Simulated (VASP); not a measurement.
Write the native input for VASP 6.6.1 that does the following.

| Quantity | Value |
| --- | --- |
| Task | single point |
| Functional | PBE |
| Potentials or basis | VASP PAW PBE potentials, release 64 (Si, Au) |
| Cutoff | 500 eV |
| k mesh | 6 × 6 × 6 |
| Occupations | gaussian, width 0.1 eV |
| Spin | no spin polarisation |
| Dipole correction | no |
| Further INCAR settings | ALGO = Normal; EDIFF = 1e-06; NBANDS = 28 |

The structure of Si2Au lies in POSCAR:

```
Si2Au
1.0
   -2.1556146104      2.1556146104      5.4183665531
    2.1556146104     -2.1556146104      5.4183665531
    2.1556146104      2.1556146104     -5.4183665531
Si Au
4 2
Direct
    0.2066000000      0.2066000000      0.0000000000
    0.9566000000      0.4566000000      0.5000000000
    0.5434000000      0.0434000000      0.5000000000
    0.7934000000      0.7934000000      0.0000000000
    0.0000000000      0.0000000000      0.0000000000
    0.7500000000      0.2500000000      0.5000000000
```

The input as run:

INCAR

```
SYSTEM = Si2Au
  ALGO = Normal
  EDIFF = 1E-6
  ENCUT = 500
  GGA = PE
  GGA_COMPAT = .FALSE.
  ISIF = 2
  ISMEAR = 0
  LASPH = .TRUE.
  LCHARG = .FALSE.
  LREAL = .FALSE.
  LWAVE = .FALSE.
  NBANDS = 28
  NELM = 120
  PREC = Accurate
  SIGMA = 0.1
```

KPOINTS

```
k-points
0
G
  6 6 6
  0 0 0
```

Potentials or basis: VASP PAW PBE potentials, release 64 (Si, Au).

Run with:

```bash
$ cat potpaw_PBE.64/Si/POTCAR potpaw_PBE.64/Au/POTCAR > POTCAR
$ mpirun -np 1 vasp_std > vasp.out
```

It gave:

```yaml
Pressure: 58.0 GPa
Largest_force: 2.297 eV/Å
Band_gap_on_the_k_mesh: zero (bands 19 and 20 overlap by 1.83 eV)
```

Caveat: the stress differs along the axes, from 54 to 67 GPa; spin-orbit coupling is left out, which moves the levels of the heavy elements; forces of over 1 eV/Å act on the atoms, so gaps and moduli don't describe the material at rest.

Run time: 2 min on 1 thread of Intel(R) Xeon(R) Processor (Emerald Rapids) (shared host), peak memory 0.35 GiB.
